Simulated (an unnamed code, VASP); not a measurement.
Two plane-wave programs on FeBrCl

```
CELL_PARAMETERS angstrom
3.40424 0.00000 0.00000
-1.70212 2.94816 0.00000
0.00000 0.00000 29.95449
ATOMIC_POSITIONS crystal
Fe 0.33333 0.66667 0.29679
Cl 0.66667 0.33333 0.35181
Br 0.66667 0.33333 0.25277
```

Alike in both runs: task single point; functional r2SCAN; k mesh 12 × 12 × 1; occupations fermi-dirac, width 0.02 eV; no spin polarisation.

```csv
,VASP,unnamed code
version,VASP 6.6.1,unnamed code
potentials or method,"VASP PAW PBE potentials, release 64 (Fe, Cl, Br)","plane waves, PAW"
plane-wave cutoff (eV),520,500
valence electrons in the cell,22,30
```

The unnamed code gave:

```
rms of the force components (eV/Å) : 0.001
```

Question: Which values does VASP return?

Answer: rms of the force components (eV/Å): 0.011.

VASP's potentials were made for PBE, not for r2SCAN. Atom by atom the forces differ by 0.011 eV/Å (rms over components). VASP's potentials hold 22 valence electrons a cell and the unnamed code's 30, so a difference there can come from the potentials and not from the codes.

Cost of the runs:

- unnamed code: 14 s of wall time on 2 threads of an Intel Xeon Platinum 8488C (Sapphire Rapids), started by `dft run input.yaml --threads 2 --pin off --max-ram 2764MiB --backend cpu --events-out ev --progress --plain --runs-dir out`.

Each time is that of a single run on a host shared with other jobs, which can slow it. A time includes anything else that the run computed. The unnamed code was a development build.
